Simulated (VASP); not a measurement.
Wanted: the native input for a VASP 6.6.1 run.

```yaml
Task: single point
Functional: r2SCAN
Potentials_or_basis: VASP PAW PBE potentials, release 64 (Ni)
Cutoff: 520 eV
k_mesh: 18 × 18 × 18
Occupations: fermi-dirac, width 0.1 eV
Spin: no spin polarisation
Dipole_correction: no
Further_INCAR_settings: ALGO = Normal; EDIFF = 1e-07; NBANDS = 11
```

The system is Ni.

```
Ni
1.0
    -1.35935    1.35935    1.35935
     1.35935   -1.35935    1.35935
     1.35935    1.35935   -1.35935
Ni
1
Direct
  0.00000 0.00000 0.00000
```

This cell differs from its parent crystal: volume scaled by 0.96.

These files were run (other wordings do the same):

POSCAR

```
Ni
1.0
   -1.3593529589      1.3593529589      1.3593529589
    1.3593529589     -1.3593529589      1.3593529589
    1.3593529589      1.3593529589     -1.3593529589
Ni
1
Direct
    0.0000000000      0.0000000000      0.0000000000
```

INCAR.step1

```
SYSTEM = Ni
PREC = Accurate
ENCUT = 520
ISMEAR = -1
SIGMA = 0.1
LREAL = .FALSE.
LASPH = .TRUE.
NELM = 100
NBANDS = 11
GGA = PE
ALGO = Normal
EDIFF = 1E-4
LWAVE = .TRUE.
LCHARG = .FALSE.
```

INCAR.step2

```
SYSTEM = Ni
PREC = Accurate
ENCUT = 520
EDIFF = 1E-7
ISMEAR = -1
SIGMA = 0.1
LREAL = .FALSE.
LASPH = .TRUE.
NELM = 100
ALGO = Normal
ISIF = 2
LWAVE = .FALSE.
LCHARG = .FALSE.
METAGGA = R2SCAN
LMIXTAU = .TRUE.
NBANDS = 11
ISTART = 1
```

KPOINTS

```
regular mesh
0
G
  18 18 18
  0 0 0
```

Potentials or basis: VASP PAW PBE potentials, release 64 (Ni).

Run with:

```bash
$ cat potpaw_PBE.64/Ni/POTCAR > POTCAR
$ cp INCAR.step1 INCAR
$ mpirun -np 1 vasp_std > vasp.out
$ cp INCAR.step2 INCAR
$ mpirun -np 1 vasp_std > vasp.out
```

Results of the run:

* Pressure: 10.6 GPa
* Band gap on the k mesh: zero (band 5 reaches 10.60 eV, above the bottom of band 6 at 9.33 eV)

Caveat: the PAW data sets were made with another functional, which shifts forces and pressure a little; the run has no spin polarisation.

Wall time 100 s on 1 thread of AMD EPYC 7R43 64-Core Processor (Zen 3), on a shared host, peak memory 0.1 GiB.
